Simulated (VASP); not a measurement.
Here is a VASP 6.6.1 calculation.

The input INCAR:

```
ALGO     = Normal         # electronic algorithm
DIPOL    = 0.5 0.5 0.363
EDIFF    = 1E-6           # SCF threshold, eV
ENCUT    = 400            # plane-wave cutoff, eV
GGA      = PS             # functional
GGA_COMPAT= F            
IDIPOL   = 3            
ISIF     = 2              # what is computed and relaxed
ISMEAR   = 0              # smearing method
IVDW     = 12             # dispersion correction
LASPH    = T              # aspherical terms in the spheres
LCHARG   = T              # write CHGCAR
LDIPOL   = T            
LELF     = T              # ELF
LREAL    = F              # projectors in reciprocal space
LVACPOTAV= T            
LVHAR    = T            
LWAVE    = F              # write WAVECAR
NBANDS   = 20             # bands
NELM     = 120            # most SCF steps
NELMDL   = -8           
PREC     = Accurate       # precision mode
SIGMA    = 0.04           # smearing width, eV
```

Contents of KPOINTS:

```
k-points
0
Gamma
  12 12 1
```

POSCAR

```
WSe2
1.0
    3.2353893154      0.0000000000      0.0000000000
   -1.6176946577      2.8019293383      0.0000000000
    0.0000000000      0.0000000000     26.1400000000
Se W
2 1
Direct
    0.6666666667      0.3333333333      0.2986174185
    0.6666666667      0.3333333333      0.4271712046
    0.3333333333      0.6666666667      0.3629386315
```

Potentials or basis: VASP PAW PBE potentials, release 64 (Se, W_sv).

The run is started by

```console
$ cat potpaw_PBE.64/Se/POTCAR potpaw_PBE.64/W_sv/POTCAR > POTCAR
$ mpirun -np 1 vasp_std > vasp.out
```

(1) Estimate the band gap on the k mesh.

(2) Estimate the largest force.

(3) Estimate the dispersion energy per atom.

Results:

(1) 1.65 eV (least direct gap 1.83 eV).

(2) 0.128 eV/Å.

(3) -0.293 eV.

Caveat: the PAW data sets were made with another functional, which shifts forces and pressure a little; spin-orbit coupling is left out, which moves the levels of the heavy elements.

Run time: the PBEsol+D3(BJ) single point behind this (3 atoms in its input) took 1.9 min (wall time) on one MPI rank of Intel Xeon (Emerald Rapids). The host was shared with other jobs, which can slow a run.
